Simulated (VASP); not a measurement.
# GaSb (F-43m) in VASP: elastic constants with LDA

Aim: the elastic constants of GaSb with LDA.

All numbers are computed with VASP 6.6.1; they aren't measurements. Logs are shortened: lines on timing, memory, paths and dates and some standing lists are left out, and cuts for length are marked.

### Step 1. The cell of the first run

Symmetry: F-43m, No. 216, cubic system. Conventional cell: a = 5.953 Å, b = 5.953 Å, c = 5.953 Å, α = 90.00°, β = 90.00°, γ = 90.00°. Within 3.4 Å of Ga (site symmetry -43m) lie 4 Sb at 2.58 Å. Sb (site symmetry -43m) has 4 Ga at 2.58 Å within 3.4 Å.

### Step 2. Elastic constants, LDA

INCAR reads:

```
  ALGO = Normal
  EDIFF = 1E-8
  ENCUT = 600
  IBRION = 6
  ISIF = 3
  ISMEAR = 0
  LASPH = True
  LCHARG = False
  LREAL = False
  LWAVE = False
  NELM = 80
  NFREE = 2
  NSW = 1
  POTIM = 0.015
  PREC = Accurate
  SIGMA = 0.01
```

KPOINTS reads:

```
k-points
0
Gamma
  12 12 12
```

POSCAR reads:

```
GaSb
1.0
    0.0000000000      2.9766569352      2.9766569352
    2.9766569352      0.0000000000      2.9766569352
    2.9766569352      2.9766569352      0.0000000000
Ga Sb
1 1
Direct
    0.0000000000      0.0000000000      0.0000000000
    0.7500000000      0.7500000000      0.7500000000
```

Potentials or basis: VASP PAW LDA potentials, release 64 (Ga_d, Sb).

On the command line:

```
$ cat potpaw_LDA.64/Ga_d/POTCAR potpaw_LDA.64/Sb/POTCAR > POTCAR
$ mpirun -np 1 vasp_std > vasp.out
```

OUTCAR:

```text
EDIFF = 1E-8
   ENCUT = 600
   IBRION = 6
   ISIF = 3
   ISMEAR = 0
   LASPH = True
   LREAL = False
   NELM = 80
   NFREE = 2
   NSW = 1
   POTIM = 0.015
   PREC = Accurate

 ion  position               nearest neighbor table
   1  0.000  0.000  0.000-   2 2.58   2 2.58   2 2.58   2 2.58
   2  0.750  0.750  0.750-   1 2.58   1 2.58   1 2.58   1 2.58

  LATTYP: Found a face centered cubic cell.
 ALAT       =     5.9533138704

  Lattice vectors:

 A1 = (   0.0000000000,   2.9766569352,   2.9766569352)
 A2 = (   2.9766569352,   0.0000000000,   2.9766569352)
 A3 = (   2.9766569352,   2.9766569352,   0.0000000000)

Analysis of symmetry for initial positions (statically):
=====================================================================
 Subroutine PRICEL returns:
 Original cell was already a primitive cell.

 Routine SETGRP: Setting up the symmetry group for a
 face centered cubic supercell.

 Subroutine GETGRP returns: Found 24 space group operations
 (whereof 24 operations were pure point group operations)
 out of a pool of 48 trial point group operations.

The static configuration has the point symmetry T_d .

Analysis of symmetry for dynamics (positions and initial velocities):
=====================================================================
 Subroutine PRICEL returns:
 Original cell was already a primitive cell.

 Routine SETGRP: Setting up the symmetry group for a
 face centered cubic supercell.

 Subroutine GETGRP returns: Found 24 space group operations
 (whereof 24 operations were pure point group operations)
 out of a pool of 48 trial point group operations.

The dynamic configuration has the point symmetry T_d .

 Subroutine INISYM returns: Found 24 space group operations
 (whereof 24 operations are pure point group operations),
 and found     1 'primitive' translations

----------------------------------------------------------------------------------------

                                     Primitive cell

  volume of cell :      52.7493

  direct lattice vectors                    reciprocal lattice vectors
     0.000000000  2.976656935  2.976656935    -0.167973673  0.167973673  0.167973673
     2.976656935  0.000000000  2.976656935     0.167973673 -0.167973673  0.167973673
     2.976656935  2.976656935  0.000000000     0.167973673  0.167973673 -0.167973673

  length of vectors
     4.209628608  4.209628608  4.209628608     0.290938937  0.290938937  0.290938937

  position of ions in fractional coordinates (direct lattice)
     0.000000000  0.000000000  0.000000000
     0.750000000  0.750000000  0.750000000

  ion indices of the primitive-cell ions
   primitive index   ion index
                 1           1
                 2           2

----------------------------------------------------------------------------------------

 KPOINTS: k-points

Automatic generation of k-mesh.
 Grid dimensions read from file:
 generate k-points for:   12   12   12

 Generating k-lattice:

  Cartesian coordinates                     Fractional coordinates (reciprocal lattice)
    -0.013997806  0.013997806  0.013997806     0.083333333  0.000000000  0.000000000
     0.013997806 -0.013997806  0.013997806     0.000000000  0.083333333  0.000000000
     0.013997806  0.013997806 -0.013997806     0.000000000  0.000000000  0.083333333

  Length of vectors
     0.024244911  0.024244911  0.024244911

  Shift w.r.t. Gamma in fractional coordinates (k-lattice)
     0.000000000  0.000000000  0.000000000

 Subroutine IBZKPT returns following result:
 ===========================================

 Found     72 irreducible k-points:

 Following reciprocal coordinates:
            Coordinates               Weight
  0.000000  0.000000  0.000000      1.000000
  0.083333  0.000000  0.000000      8.000000
  0.166667  0.000000  0.000000      8.000000
  0.250000  0.000000  0.000000      8.000000
  0.333333  0.000000  0.000000      8.000000
  0.416667  0.000000  0.000000      8.000000
[... 16 lines left out ...]
  0.500000  0.166667  0.000000     24.000000
 -0.416667  0.166667  0.000000     24.000000
 [... further k-points ...]
   k-points           NKPTS =     72   k-points in BZ     NKDIM =     72   number of bands    NBANDS=     13
   number of dos      NEDOS =    301   number of ions     NIONS =      2
   total plane-waves  NPLWV =  46656
[... 37 lines left out ...]
  Fermi-wavevector in a.u.,A,eV,Ry     =   1.144002  2.161851 17.806505  1.308741
  Thomas-Fermi vector in A             =   2.280696
   LORBIT       =      0    0 simple, 1 ext, 2 COOP (PROOUT), +10 PAW based schemes
   GGA     = CA    functional components
   LHFCALC =     F    Hartree Fock is set to
   AEXX    =    0.0000 exact exchange contribution
   IVDW    =     0    specifies the selected vdW correction
   LEPSILON=     F    determine dielectric tensor
   LRPA    =     F    only Hartree local field effects (RPA)
 finite differences with symmetry
 non-spin polarized calculation
 Gauss-broadening in eV      SIGMA  =   0.01
  energy-cutoff  :      600.00
  volume of cell :       52.75
 maximum number of plane-waves:      1807
 NGX is ok and might be reduce to    36

--------------------------------------- Ionic step        1  -------------------------------------------

 number of electron      17.9999997 magnetization

 Free energy of the ion-electron system (eV)
  ---------------------------------------------------
  ext. energy  EPLUGINS =         0.00000000
  ---------------------------------------------------
  free energy    TOTEN  =        -8.64698171 eV

  energy without entropy =       -8.64698171  energy(sigma->0) =       -8.64698171

------------------------ aborting loop because EDIFF is reached ----------------------------------------

  FORCE on cell =-STRESS in cart. coord.  units (eV):
  Direction    XX          YY          ZZ          XY          YZ          ZX
  --------------------------------------------------------------------------------------
  -------------------------------------------------------------------------------------
  Total        1.0623142      1.0623142      1.0623142      0.0000000      0.0000000     -0.0000000
  in kB       32.2661561     32.2661561     32.2661561      0.0000000      0.0000000     -0.0000000
  external PRESSURE =      32.2661561 kB  Pullay stress =       0.0000000 kB
[... 89 lines left out ...]
  FREE ENERGIE OF THE ION-ELECTRON SYSTEM (eV)
  ---------------------------------------------------
  free  energy   TOTEN  =        -8.6272082806 eV

  energy  without entropy=       -8.6272082806  energy(sigma->0) =       -8.62720828

[... ionic steps 4 to 14 ...]

--------------------------------------- Ionic step       15  -------------------------------------------

 number of electron      17.9999998 magnetization

------------------------ aborting loop because EDIFF is reached ----------------------------------------
[... 67 lines left out ...]
--------------------------------------- Ionic step       17  -------------------------------------------

 number of electron      17.9999997 magnetization

 Free energy of the ion-electron system (eV)
  ---------------------------------------------------
  ext. energy  EPLUGINS =         0.00000000
  ---------------------------------------------------
  free energy    TOTEN  =        -8.64591012 eV

  energy without entropy =       -8.64591012  energy(sigma->0) =       -8.64591012

 E-fermi :   5.6791     XC(G=0):  -9.7526

 val. band max:        5.6102883681   @ k =   0.0000   0.0000   0.0000
 cond. band min:       6.0221964382   @ k =   0.5000   0.0000   0.0000
 fundamental gap:      0.4119080701
 Fermi energy:         5.6790527224

 k-point     1 :       0.0000    0.0000    0.0000
  band No.  band energies     occupation
      1      -9.7681      2.00000
      2      -9.7662      2.00000
      3      -9.7640      2.00000
      4      -9.7029      2.00000
      5      -9.7029      2.00000
      6      -6.5533      2.00000
      7       5.5131      2.00000
      8       5.5625      2.00000
      9       5.6103      2.00000
     10       6.0373      0.00000
     11       8.2478      0.00000
     12       8.2836      0.00000
     13       8.3211      0.00000
[... 354 lines left out ...]
  band No.  band energies     occupation
      1      -9.8074      2.00000
      2      -9.7501      2.00000
      3      -9.7479      2.00000
      4      -9.7053      2.00000
      5      -9.7030      2.00000
      6      -4.5096      2.00000
      7      -1.1207      2.00000
      8       2.5054      2.00000
      9       3.9221      2.00000
     10       7.2990      0.00000
     11       9.3227      0.00000
     12      10.1300      0.00000
     13      12.6133      0.00000

 [... further k-points ...]
[... 5 lines left out ...]
  --------------------------------------------------------------------------------------
  -------------------------------------------------------------------------------------
  Total        1.0623665      1.0652193      1.0652193      0.0000000     -0.1420874      0.0000000
  in kB       32.2677440     32.3543940     32.3543940      0.0000000     -4.3156863      0.0000000
  external PRESSURE =      32.3255106 kB  Pullay stress =       0.0000000 kB
[... 17 lines left out ...]
  FREE ENERGIE OF THE ION-ELECTRON SYSTEM (eV)
  ---------------------------------------------------
  free  energy   TOTEN  =        -8.6459101206 eV

  energy  without entropy=       -8.6459101206  energy(sigma->0) =       -8.64591012

 INTERNAL STRAIN TENSORS FROM STRAINED CELLS
 ============================================

 INTERNAL STRAIN TENSOR FOR ION    1 for displacements in x,y,z  (eV/Angst):
          X           Y           Z          XY          YZ          ZX
  --------------------------------------------------------------------------------
  x    -0.00000     0.00000     0.00000     0.00000    -9.48446     0.00000
  y    -0.00000     0.00000     0.00000     0.00000     0.00000    -9.48415
  z    -0.00000     0.00000    -0.00000    -9.48359     0.00000     0.00000

 INTERNAL STRAIN TENSORS FROM DISPLACED ATOMS
 ============================================

 INTERNAL STRAIN TENSOR FOR ION    1 for displacements in x,y,z  (eV/Angst):
          X           Y           Z          XY          YZ          ZX
  --------------------------------------------------------------------------------
  x     0.00000     0.00000     0.00000     0.00000    -9.46469     0.00000
  y     0.00000     0.00000     0.00000     0.00000     0.00000    -9.46469
  z     0.00000     0.00000     0.00000    -9.46469     0.00000     0.00000

 INTERNAL STRAIN TENSOR FOR ION    2 for displacements in x,y,z  (eV/Angst):
          X           Y           Z          XY          YZ          ZX
  --------------------------------------------------------------------------------
  x    -0.00000     0.00000     0.00000     0.00000     9.46829     0.00000
  y     0.00000    -0.00000     0.00000     0.00000     0.00000     9.46829
  z     0.00000     0.00000    -0.00000     9.46829     0.00000     0.00000

 Eigenvectors and eigenvalues of the dynamical matrix
 ----------------------------------------------------

   1 f  =    7.244843 THz    45.520688 2PiTHz  241.661934 cm-1    29.962248 meV
             X         Y         Z           dx          dy          dz
      0.000000  0.000000  0.000000     0.200872    0.771632    0.000000
      4.464985  4.464985  4.464985    -0.152042   -0.584053    0.000000
[... 21 lines left out ...]
   6 f/i=    0.000715 THz     0.004490 2PiTHz    0.023836 cm-1     0.002955 meV
             X         Y         Z           dx          dy          dz
      0.000000  0.000000  0.000000    -0.261374   -0.528992   -0.126833
      4.464985  4.464985  4.464985    -0.345319   -0.698886   -0.167567

--------------------------------------------------------------------------------------------------------

 ELASTIC MODULI CONTR FROM IONIC RELAXATION (kBar)
 Direction    XX          YY          ZZ          XY          YZ          ZX
 --------------------------------------------------------------------------------
 XX          -0.0000      0.0000      0.0000      0.0000      0.0000      0.0000
 YY           0.0000     -0.0000      0.0000      0.0000      0.0000      0.0000
 ZZ           0.0000      0.0000     -0.0000      0.0000      0.0000      0.0000
 XY           0.0000      0.0000      0.0000   -285.8605      0.0000      0.0000
 YZ           0.0000      0.0000      0.0000      0.0000   -285.8605      0.0000
 ZX           0.0000      0.0000      0.0000      0.0000      0.0000   -285.8605
 --------------------------------------------------------------------------------

 TOTAL ELASTIC MODULI (kBar)
 Direction    XX          YY          ZZ          XY          YZ          ZX
 --------------------------------------------------------------------------------
 XX         988.4996    516.1272    516.1272      0.0000      0.0000     -0.0000
 YY         516.1272    988.4996    516.1272      0.0000     -0.0000      0.0000
 ZZ         516.1272    516.1272    988.4996      0.0000      0.0000      0.0000
 XY           0.0000      0.0000      0.0000    449.6782      0.0000      0.0000
 YZ           0.0000     -0.0000      0.0000      0.0000    449.6782      0.0000
 ZX          -0.0000      0.0000      0.0000      0.0000      0.0000    449.6782
 --------------------------------------------------------------------------------
```

It took 34 min on 1 thread of Intel Xeon Platinum 8375C at 2.90GHz (Ice Lake), shared host; peak memory 0.75 GiB.

Results:

```yaml
Elastic_constants_C11_C12_C44: 102, 55, 45 GPa
Voigt_bulk_modulus: 71 GPa
Highest_phonon_frequency_at_Γ_LO-TO_splitting_left_out: 242 cm⁻¹
```

Phonon frequencies in cm⁻¹ (negative: imaginary):
| q point | frequencies |
| --- | --- |
| (0.000, 0.000, 0.000) | 0 0 0 242 242 242 |

Elastic tensor in Voigt notation (GPa, in the Cartesian axes of the cell as first typed):
```
102  55  55   0   0   0
 55 102  55   0   0   0
 55  55 102   0   0   0
  0   0   0  45   0   0
  0   0   0   0  45   0
  0   0   0   0   0  45
```

Clamped-ion elastic tensor (GPa):
```
102  55  55   0   0   0
 55 102  55   0   0   0
 55  55 102   0   0   0
  0   0   0  74   0   0
  0   0   0   0  74   0
  0   0   0   0   0  74
```

On the elastic constants: the cell is under a pressure of 3.2 GPa, the mean of the first three numbers on the first "in kB" line of OUTCAR. By the convention of its IBRION = 6 tables, VASP leaves the pressure out of the nine constants of the upper-left block (C11, C12, …, C33). The slopes of stress against strain, which give the moduli and decide stability, include it. So 3.2 GPa was added to those nine, and the others, such as C44, are unchanged. That makes C11 102 GPa in place of 99, and the Voigt bulk modulus 71 GPa in place of 67. The table in the OUTCAR excerpt is as VASP printed it.

Caveat: the cell is under stress, which shifts elastic constants; spin-orbit coupling is left out, which moves the levels of the heavy elements.
